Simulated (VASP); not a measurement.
# NiO (Fm-3m) in VASP: further runs

NiO is run at these levels: PBEsol+U; tasks: single point.

All numbers are computed with VASP 6.6.1; they aren't measurements. Logs are shortened: lines on timing, memory, paths and dates and some standing lists are left out, and cuts for length are marked.

## Step 1: The cell of the first run

Symmetry: Fm-3m, No. 225, cubic system. Conventional cell: a = 4.183 Å, b = 4.183 Å, c = 4.183 Å, α = 90.00°, β = 90.00°, γ = 90.00°. Within 2.8 Å of Ni (site symmetry m-3m) lie 6 O at 2.09 Å. Within 2.8 Å of O (site symmetry m-3m) lie 6 Ni at 2.09 Å.

## Step 2: Single point, PBEsol+U, collinear spin, antiferromagnetic start

The input, INCAR:

```
SYSTEM = NiO
ALGO = Normal
EDIFF = 1E-6
ENCUT = 600
GGA = PS
GGA_COMPAT = .FALSE.
ISIF = 2
ISMEAR = 0
ISPIN = 2
LASPH = .TRUE.
LCHARG = .FALSE.
LDAU = .TRUE.
LDAUJ = 0 0
LDAUL = 2 -1
LDAUPRINT = 1
LDAUTYPE = 2
LDAUU = 5.5 0
LMAXMIX = 4
LORBIT = 11
LREAL = .FALSE.
LWAVE = .FALSE.
MAGMOM = 1.64 -1.64 0 0
NBANDS = 28
NELM = 200
PREC = Accurate
SIGMA = 0.05
```

The input, KPOINTS:

```
k-points
0
G
  9 9 9
  0 0 0
```

The input, POSCAR:

```
NiO
1.0
    0.0000000000      2.0913095100      2.0913095100
    2.0913095100      0.0000000000      2.0913095100
    4.1826190200      4.1826190200      0.0000000000
Ni O
2 2
Direct
    0.0000000000      0.0000000000      0.0000000000
    0.0000000000      0.0000000000      0.5000000000
    0.5000000000      0.5000000000      0.2500000000
    0.5000000000      0.5000000000      0.7500000000
```

Potentials or basis: VASP PAW PBE potentials, release 64 (Ni, O).

Started as:

```sh
$ cat potpaw_PBE.64/Ni/POTCAR potpaw_PBE.64/O/POTCAR > POTCAR
$ mpirun -np 1 vasp_std > vasp.out
```

OUTCAR:

```text
SYSTEM = NiO
   EDIFF = 1E-6
   ENCUT = 600
   GGA = PS
   ISIF = 2
   ISMEAR = 0
   ISPIN = 2
   LASPH = .TRUE.
   LORBIT = 11
   LREAL = .FALSE.
   NELM = 200
   PREC = Accurate

 ion  position               nearest neighbor table
   1  0.000  0.000  0.000-   4 2.09   3 2.09   4 2.09   3 2.09   4 2.09   3 2.09   2 2.96   2 2.96
                             2 2.96   2 2.96   2 2.96   2 2.96
   2  0.000  0.000  0.500-   3 2.09   3 2.09   4 2.09   3 2.09   4 2.09   4 2.09   1 2.96   1 2.96
                             1 2.96   1 2.96   1 2.96   1 2.96
   3  0.500  0.500  0.250-   1 2.09   1 2.09   2 2.09   1 2.09   2 2.09   2 2.09
   4  0.500  0.500  0.750-   2 2.09   1 2.09   2 2.09   1 2.09   2 2.09   1 2.09

  LATTYP: Found a trigonal (rhomboedric) cell.
 ALAT       =     5.1226411937
 COS(alpha) =     0.8333333333

  Lattice vectors:

 A1 = (   4.1826190200,   2.0913095100,  -2.0913095100)
 A2 = (   2.0913095100,   2.0913095100,  -4.1826190200)
 A3 = (   2.0913095100,   4.1826190200,  -2.0913095100)

Analysis of symmetry for initial positions (statically):
=====================================================================
 Subroutine PRICEL returns following result:

  LATTYP: Found a face centered cubic cell.
 ALAT       =     4.1826190200
[... 12 lines left out ...]
 Subroutine GETGRP returns: Found 12 space group operations
 (whereof 12 operations were pure point group operations)
 out of a pool of 12 trial point group operations.

The static configuration has the point symmetry D_3d.

Analysis of symmetry for dynamics (positions and initial velocities):
=====================================================================
 Subroutine PRICEL returns following result:

  LATTYP: Found a face centered cubic cell.
 ALAT       =     4.1826190200
[... 12 lines left out ...]
 Subroutine GETGRP returns: Found 12 space group operations
 (whereof 12 operations were pure point group operations)
 out of a pool of 12 trial point group operations.

The dynamic configuration has the point symmetry D_3d.

Analysis of structural, dynamic, and magnetic symmetry:
=====================================================================
 Subroutine PRICEL returns following result:

  LATTYP: Found a face centered cubic cell.
 ALAT       =     4.1826190200
[... 220 lines left out ...]
  o =  0.9810  v =  0.0000  0.0000  0.0000  0.0000  0.0000 -0.5774  0.5774  0.0000  0.5774  0.0000      0.0000  0.0000  0.0000  0.0000  0.0000  0.0000  0.0000  0.0000  0.0000  0.0000
  o =  0.9810  v =  0.0000  0.0000  0.0000  0.0000  0.0000 -0.8165 -0.4109  0.0004 -0.4056 -0.0000      0.0000  0.0000  0.0000  0.0000  0.0000  0.0000  0.0000  0.0000  0.0000  0.0000
  o =  0.9810  v =  0.0000  0.0000  0.0000  0.0000  0.0000  0.0031 -0.7056 -0.0000  0.7086 -0.0004      0.0000  0.0000  0.0000  0.0000  0.0000  0.0000  0.0000  0.0000  0.0000  0.0000
  o =  1.0259  v =  0.0000  0.0000  0.0000  0.0000  0.0000  0.0000 -0.0003  0.0000  0.0003  1.0000      0.0000  0.0000  0.0000  0.0000  0.0000  0.0000  0.0000  0.0000  0.0000  0.0000
  o =  1.0259  v =  0.0000  0.0000  0.0000  0.0000  0.0000 -0.0003 -0.0002 -1.0000 -0.0002  0.0000      0.0000  0.0000  0.0000  0.0000  0.0000  0.0000  0.0000  0.0000  0.0000  0.0000

 number of electron      32.0000011 magnetization       0.0000000

 Free energy of the ion-electron system (eV)
  ---------------------------------------------------
  ext. energy  EPLUGINS =         0.00000000
  ---------------------------------------------------
  free energy    TOTEN  =       -22.34957846 eV

  energy without entropy =      -22.34957846  energy(sigma->0) =      -22.34957846

 E-fermi :   6.3898     XC(G=0): -12.8858

 val. band max:        6.1181053431   @ k =   0.0000   0.0000   0.4444
 cond. band min:       9.2749316583   @ k =   0.2222   0.2222   0.0000
 fundamental gap:      3.1568263153
 Fermi energy:         6.3898458629

 spin component 1

 k-point     1 :       0.0000    0.0000    0.0000
  band No.  band energies     occupation
      1     -12.1594      1.00000
      2     -10.6983      1.00000
      3      -0.8261      1.00000
      4       0.3149      1.00000
      5       0.3150      1.00000
      6       2.3050      1.00000
[... 1481 lines left out ...]
     27      24.2873      0.00000
     28      28.1802      0.00000

 [... further k-points ...]

------------------------ aborting loop because EDIFF is reached ----------------------------------------

  FORCE on cell =-STRESS in cart. coord.  units (eV):
  Direction    XX          YY          ZZ          XY          YZ          ZX
  --------------------------------------------------------------------------------------
  -------------------------------------------------------------------------------------
  Total       -2.3009195     -2.3009195     -2.3009195     -0.0223485      0.0223485      0.0223485
  in kB     -100.7620677   -100.7620677   -100.7620677     -0.9786861      0.9786861      0.9786861
  external PRESSURE =    -100.7620677 kB  Pullay stress =       0.0000000 kB

 VOLUME and BASIS-vectors are now :
 -----------------------------------------------------------------------------
  energy-cutoff  :      600.00
  volume of cell :       36.59
      direct lattice vectors                 reciprocal lattice vectors
     0.000000000  2.091309510  2.091309510    -0.239084649  0.239084649  0.239084649
     2.091309510  0.000000000  2.091309510     0.239084649 -0.239084649  0.239084649
     4.182619020  4.182619020  0.000000000     0.119542324  0.119542324 -0.119542324

 POSITION                                       TOTAL-FORCE (eV/Angst)
 -----------------------------------------------------------------------------------
      0.00000      0.00000      0.00000        -0.000000     -0.000000      0.000000
      2.09131      2.09131      0.00000         0.000000      0.000000      0.000000
      2.09131      2.09131      2.09131         0.000000      0.000000     -0.000000
      4.18262      4.18262      2.09131        -0.000000     -0.000000      0.000000
 -----------------------------------------------------------------------------------
    total drift:                                0.000000     -0.000000     -0.000000

  FREE ENERGIE OF THE ION-ELECTRON SYSTEM (eV)
  ---------------------------------------------------
  free  energy   TOTEN  =       -22.3495784601 eV

  energy  without entropy=      -22.3495784601  energy(sigma->0) =      -22.34957846

 total charge

# of ion       s       p       d       tot
------------------------------------------
    1        0.343   0.422   8.251   9.017
    2        0.343   0.422   8.251   9.017
    3        1.542   3.441   0.000   4.982
    4        1.542   3.441   0.000   4.982
--------------------------------------------------
tot          3.769   7.726  16.503  27.998

 magnetization (x)

# of ion       s       p       d       tot
------------------------------------------
    1       -0.004  -0.007   1.709   1.698
    2        0.004   0.007  -1.709  -1.698
    3        0.000   0.000   0.000   0.000
    4        0.000   0.000   0.000   0.000
--------------------------------------------------
tot          0.000   0.000   0.000   0.000
```

OSZICAR:

```text
N       E                     dE             d eps       ncg     rms          rms(c)
DAV:   1     0.271582986679E+03    0.27158E+03   -0.16132E+04  9980   0.169E+03
DAV:   2     0.798816922843E+01   -0.26359E+03   -0.23567E+03  9652   0.358E+02
DAV:   3    -0.212428756374E+02   -0.29231E+02   -0.27427E+02 10556   0.127E+02
DAV:   4    -0.218579589829E+02   -0.61508E+00   -0.61255E+00 10180   0.185E+01
DAV:   5    -0.218686582676E+02   -0.10699E-01   -0.10698E-01 11420   0.238E+00    0.214E+01
DAV:   6    -0.211308693168E+02    0.73779E+00   -0.14265E+01 12744   0.903E+01    0.234E+01
DAV:   7    -0.220562134551E+02   -0.92534E+00   -0.34534E+00 11300   0.348E+01    0.117E+01
DAV:   8    -0.222362047762E+02   -0.17999E+00   -0.64369E-01 12848   0.130E+01    0.828E+00
DAV:   9    -0.223453502523E+02   -0.10915E+00   -0.10638E-01 11100   0.102E+01    0.130E+00
DAV:  10    -0.223475217267E+02   -0.21715E-02   -0.39121E-02 13136   0.346E+00    0.361E-01
DAV:  11    -0.223491338143E+02   -0.16121E-02   -0.15009E-02 10028   0.105E+00    0.148E-01
DAV:  12    -0.223494247911E+02   -0.29098E-03   -0.22396E-04 11540   0.186E-01    0.854E-02
DAV:  13    -0.223495572217E+02   -0.13243E-03   -0.15997E-04 11960   0.305E-01    0.372E-02
DAV:  14    -0.223495751469E+02   -0.17925E-04   -0.77374E-05 10764   0.117E-01    0.911E-03
DAV:  15    -0.223495775256E+02   -0.23786E-05   -0.66142E-06 10988   0.328E-02    0.651E-03
DAV:  16    -0.223495784601E+02   -0.93455E-06   -0.63570E-07  7700   0.215E-02
   1 F= -.22349578E+02 E0= -.22349578E+02  d E =-.229632E-16  mag=     0.0000
```

stdout:

```text
POSCAR found type information on POSCAR NiO
 POSCAR found :  2 types and       4 ions
 scaLAPACK will be used
 -----------------------------------------------------------------------------
|                                                                             |
|                                                                             |
|     You enforced a specific xc type in the INCAR file but a different       |
|     I HOPE YOU KNOW WHAT YOU ARE DOING!                                     |
|                                                                             |
 -----------------------------------------------------------------------------

 LDA part: xc-table for (Slater+PW92), standard interpolation
 POSCAR, INCAR and KPOINTS ok, starting setup
 FFT: planning ... GRIDC
 FFT: planning ... GRID_SOFT
 FFT: planning ... GRID
 WAVECAR not read
 entering main loop
```

It took 5.2 min on 1 thread of Oxide Virtual Turin-like, shared host; peak memory 0.26 GiB.

Results:

* Free energy: -22.3496 eV
* Pressure: -10.1 GPa
* Band gap on the k mesh: 3.16 eV
* Net moment: 0.00 μB per cell
* Site moments: Ni +1.70, -1.70; O +0.00 μB
* Valence electrons inside the program's atomic spheres: Ni 9.02; O 4.98

Eigenvalues of the final occupation matrices:
```tsv
site	spin	trace	eigenvalues
site 1 d	1	4.99	0.98 0.98 0.98 1.03 1.03
site 1 d	2	3.28	0.17 0.17 0.98 0.98 0.98
site 2 d	1	3.28	0.17 0.17 0.98 0.98 0.98
site 2 d	2	4.99	0.98 0.98 0.98 1.03 1.03
```

Caveat: the cell stands under tension; the PAW data sets were made with another functional, which shifts forces and pressure a little; an odd mesh through Γ misses points on the zone boundary, where band edges can lie.

## Step 3: Single point, PBEsol+U, collinear spin

The input, INCAR:

```
SYSTEM = NiO
PREC = Accurate
ENCUT = 600
EDIFF = 1E-6
ISMEAR = 0
SIGMA = 0.05
LREAL = .False.
LASPH = .True.
NELM = 200
ALGO = Normal
ISIF = 2
LWAVE = .False.
LCHARG = .False.
ISPIN = 2
MAGMOM = -0.07 -1.82 -0.11 -0.11
LORBIT = 11
LMAXMIX = 4
LDAU = .True.
LDAUTYPE = 2
LDAUL = 2 -1
LDAUU = 5.5 0
LDAUJ = 0 0
LDAUPRINT = 1
GGA = PS
NBANDS = 28
GGA_COMPAT = .False.
```

The input, KPOINTS:

```
regular mesh
0
Gamma
  9 9 9
  0 0 0
```

POSCAR is that of step 2.

Potentials or basis: VASP PAW PBE potentials, release 64 (Ni, O).

Started as:

```sh
$ cat potpaw_PBE.64/Ni/POTCAR potpaw_PBE.64/O/POTCAR > POTCAR
$ mpirun -np 1 vasp_std > vasp.out
```

Run time: 25 min. Hardware: 1 thread of Oxide Virtual Turin-like, shared host; peak memory 0.27 GiB.

Results (log left out):

| Quantity | Value |
| --- | --- |
| Free energy | -22.3496 eV |
| Pressure | -10.1 GPa |
| Band gap on the k mesh | 3.16 eV |
| Net moment | 0.00 μB per cell |
| Site moments | Ni +1.70, -1.70; O +0.00 μB |
| Valence electrons inside the program's atomic spheres | Ni 9.02; O 4.98 |

Stress tensor (GPa, compression positive):
```
-10.10  -0.09   0.09
 -0.09 -10.10   0.09
  0.09   0.09 -10.10
```

Levels at points of the mesh, in eV from the valence-band top:
Spin up:
```csv
k point,band 12,band 13,band 14,band 15,band 16,band 17,band 18,band 19,band 20,band 21
"(0.00, 0.00, 0.00)",-0.91,-0.91,-0.90,-0.79,-0.79,3.24,3.93,3.93,7.13,11.69
```
Spin down:
```
           k point  band 12  band 13  band 14  band 15  band 16  band 17  band 18  band 19  band 20  band 21
(0.00, 0.00, 0.00)    -0.91    -0.91    -0.90    -0.79    -0.79     3.24     3.93     3.93     7.13    11.69
```

Eigenvalues of the final occupation matrices:
```tsv
site	spin	trace	eigenvalues
site 1 d	1	4.99	0.98 0.98 0.98 1.03 1.03
site 1 d	2	3.28	0.17 0.17 0.98 0.98 0.98
site 2 d	1	3.28	0.17 0.17 0.98 0.98 0.98
site 2 d	2	4.99	0.98 0.98 0.98 1.03 1.03
```

Caveat: the cell stands under tension; the PAW data sets were made with another functional, which shifts forces and pressure a little; an odd mesh through Γ misses points on the zone boundary, where band edges can lie.
